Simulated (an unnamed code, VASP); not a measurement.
# LiF in VASP and in the unnamed code

The input POSCAR:

```
LiF
1.0
    0.0000000000      2.0479353318      1.9619039686
    2.0479353318      0.0000000000      1.9619039686
    2.0479353318      2.0479353318      0.0000000000
Li F
1 1
Direct
    0.0000000000      0.0000000000      0.0000000000
    0.5000000000      0.5000000000      0.5000000000
```

INCAR.step1

```
SYSTEM = LiF
ALGO     = Normal         ! electronic algorithm
EDIFF    = 1E-5           ! SCF threshold, eV
ENCUT    = 520            ! plane-wave cutoff, eV
GGA      = PE             ! functional
ISIF     = 2              ! what is computed and relaxed
ISMEAR   = 0              ! smearing method
LASPH    = .True.         ! aspherical terms in the spheres
LREAL    = .False.        ! projectors in reciprocal space
LWAVE    = .True.         ! write WAVECAR
NBANDS   = 12             ! bands
NELM     = 100            ! most SCF steps
PREC     = Accurate       ! precision mode
SIGMA    = 0.01           ! smearing width, eV
```

The input INCAR.step2:

```
SYSTEM = LiF
ALGO     = Normal         ! electronic algorithm
EDIFF    = 1E-6           ! SCF threshold, eV
ENCUT    = 520            ! plane-wave cutoff, eV
GGA      = PE             ! functional
HFSCREEN = 0.2079         ! screening, 1/A
ISIF     = 2              ! what is computed and relaxed
ISMEAR   = 0              ! smearing method
ISTART   = 1            
LASPH    = .True.         ! aspherical terms in the spheres
LCHARG   = .True.         ! write CHGCAR
LELF     = .True.         ! ELF
LHFCALC  = .True.         ! exact exchange
LREAL    = .False.        ! projectors in reciprocal space
LVHAR    = .True.       
LWAVE    = .False.        ! write WAVECAR
NBANDS   = 12             ! bands
NELM     = 100            ! most SCF steps
PREC     = Accurate       ! precision mode
PRECFOCK = Normal       
SIGMA    = 0.01           ! smearing width, eV
```

File KPOINTS:

```
k-points
0
Gamma
  8 8 8
  0 0 0
```

Input for the unnamed code:

```yaml
crystal:
  lattice:
    - [0.0, 2.0479353318, 1.9619039686]
    - [2.0479353318, 0.0, 1.9619039686]
    - [2.0479353318, 2.0479353318, 0.0]
  atoms:
    - { symbol: Li, position: [0.0, 0.0, 0.0] }
    - { symbol: F, position: [0.5, 0.5, 0.5] }
kpoints:
  mp_grid: { grid: [8, 8, 8] }
  band_path:
    path:
      - [0.0, 0.0, 0.0]
      - [0.5, 0.0, 0.5]
      - [0.625, 0.25, 0.625]
      - [0.375, 0.375, 0.75]
      - [0.5, 0.5, 0.5]
      - [0.5, 0.25, 0.75]
    npoints: 1
hamiltonian:
  xc: hse06
scf:
  occupations: { method: fixed }
  n_extra_bands: 4
output:
  forces: true
  stress: true
  eigenvalues: true
```

Change from the starting cell: epitaxial_xy strain +2.7%.

Alike in both runs: task single point; functional HSE06; k mesh 8 × 8 × 8; no spin polarisation.

```csv
,VASP,unnamed code
version,VASP 6.6.1,unnamed code
potentials or method,"VASP PAW PBE potentials, release 64 (Li_sv, F)","plane waves, PAW"
plane-wave cutoff (eV),520,420
occupations,"gaussian, width 0.01 eV",fixed
valence electrons in the cell,10,10
```

|  | VASP | unnamed code | unnamed code less VASP |
| --- | --- | --- | --- |
| gap on the k mesh at the Fermi level (eV) | 11.27 | 11.28 | +0.011 |

The unnamed code's warnings: stress exchange threshold loose, stress scf threshold loose.

Noted on VASP's run: the cutoff is under 1.25 times that of the potentials, so the pressure is a little rough.

How long it took:

- unnamed code: 38 s of wall time on 4 threads (processor not recorded), started by `dft run input.yaml --threads 4 --pin off --max-ram 3686MiB --backend cpu --events-out ev --progress --plain --runs-dir out`.

Each run was timed once on a shared host, so it is rough. A run may also have computed things that aren't shown. The unnamed code was a development build.
